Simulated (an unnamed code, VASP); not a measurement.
One calculation of Yb, two programs

INCAR

```
  PREC = Accurate
  ENCUT = 520
  EDIFF = 1E-6
  ISMEAR = -1
  SIGMA = 0.1
  LREAL = F
  LASPH = T
  NELM = 80
  ALGO = Normal
  ISIF = 2
  LWAVE = F
  LCHARG = T
  GGA = CA
  LELF = T
  LVHAR = T
  NBANDS = 31
```

The input KPOINTS:

```
Automatic mesh
0
Gamma
  17 17 9
```

File POSCAR:

```
Yb
1.0
    3.4130652510      0.0000000000      0.0000000000
   -1.7065326255      2.9558012122      0.0000000000
    0.0000000000      0.0000000000      5.6022634106
Yb
2
Direct
    0.3333333333      0.6666666667      0.2500000000
    0.6666666667      0.3333333333      0.7500000000
```

Input for the unnamed code:

```yaml
crystal:
  lattice:
    - [3.413065251, 0.0, 0.0]
    - [-1.7065326255, 2.9558012122, 0.0]
    - [0.0, 0.0, 5.6022634106]
  atoms:
    - { symbol: Yb, position: [0.3333333333, 0.6666666667, 0.25] }
    - { symbol: Yb, position: [0.6666666667, 0.3333333333, 0.75] }
hamiltonian:
  xc: lda
  pseudopotentials:
    kind: paw
    paw:
      Yb: "pseudopotentials/Yb.paw"
basis:
  ecutwfc: 420
  fft_grid_basis: typed
kpoints:
  mp_grid: { grid: [17, 17, 9], shift: [0, 0, 0] }
magnetization:
  spin_polarized: false
scf:
  occupations: { method: fermi_dirac, width: 0.1 }
output:
  stress: true
```

Alike in both runs: task single point; functional LDA; k mesh 17 × 17 × 9; occupations fermi-dirac, width 0.1 eV; no spin polarisation.

```csv
,VASP,unnamed code
version,VASP 6.6.1,unnamed code
potentials or method,"VASP PAW PBE potentials, release 64 (Yb)","plane waves (420 eV) with PAW, scalar-relativistic"
plane-wave cutoff (eV),520,420
valence electrons in the cell,48,48
```

```csv
,VASP,unnamed code,unnamed code less VASP
pressure (GPa),4.9,1.1,-3.84
```

VASP's potentials were made for PBE, not for LDA, and the unnamed code warns of the same on its side. LDA's correlation is that of Perdew and Zunger in VASP and of Perdew and Wang (1992) in the unnamed code.

Neither program's run includes spin-orbit coupling.
